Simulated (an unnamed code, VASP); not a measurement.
# SbC2 in VASP and in the unnamed code

```
Sb C
1.0
     3.23166    0.00000    0.00000
    -1.61583    2.79870    0.00000
     0.00000    0.00000    8.22579
Sb C
2 4
Direct
  0.00000 0.00000 0.50000
  0.00000 0.00000 0.00000
  0.66667 0.33333 0.37980
  0.33333 0.66667 0.62020
  0.33333 0.66667 0.87980
  0.66667 0.33333 0.12020
```

Alike in both runs: task relaxation of cell and atoms; functional PBE; k mesh 6 × 6 × 2; occupations gaussian, width 0.1 eV; no spin polarisation.

|  | VASP | unnamed code |
| --- | --- | --- |
| version | VASP 6.6.1 | unnamed code |
| potentials or method | VASP PAW PBE potentials, release 64 (Sb, C) | scalar-relativistic, plane waves, PAW |
| plane-wave cutoff (eV) | 600 | 420 |
| valence electrons in the cell | 26 | 46 |

The unnamed code gave:

- gap on the k mesh at the Fermi level, each at its own relaxed structure (eV): none
- relaxed volume (Å³/atom): 13.59
- relaxed length of the cell vector where the two differ most in proportion (Å): 3.449

Estimate VASP's values.

gap on the k mesh at the Fermi level, each at its own relaxed structure (eV): none; relaxed volume (Å³/atom): 13.55; relaxed length of the cell vector where the two differ most in proportion (Å): 3.443.

A gap of «none» marks a metal or a gap that the smearing closes. VASP's potentials hold 26 valence electrons a cell and the unnamed code's 46, so a difference there can come from the potentials and not from the codes.

The k mesh is coarse, so the values compare programs but aren't converged. Spin-orbit coupling is off throughout.

How long it took:

- unnamed code: 8.8 s of wall time on 1 thread of an AMD EPYC 9R45 (Zen 5), started by `dft run input.yaml --threads 1 --pin off --max-ram 2560MiB --backend cpu --events-out ev --progress --plain --runs-dir out`.

Each run was timed once on a shared host, so it is rough. The unnamed code's time covers its whole relaxation, of 14 steps. The unnamed code was a development build. These times show the scale of the cost.
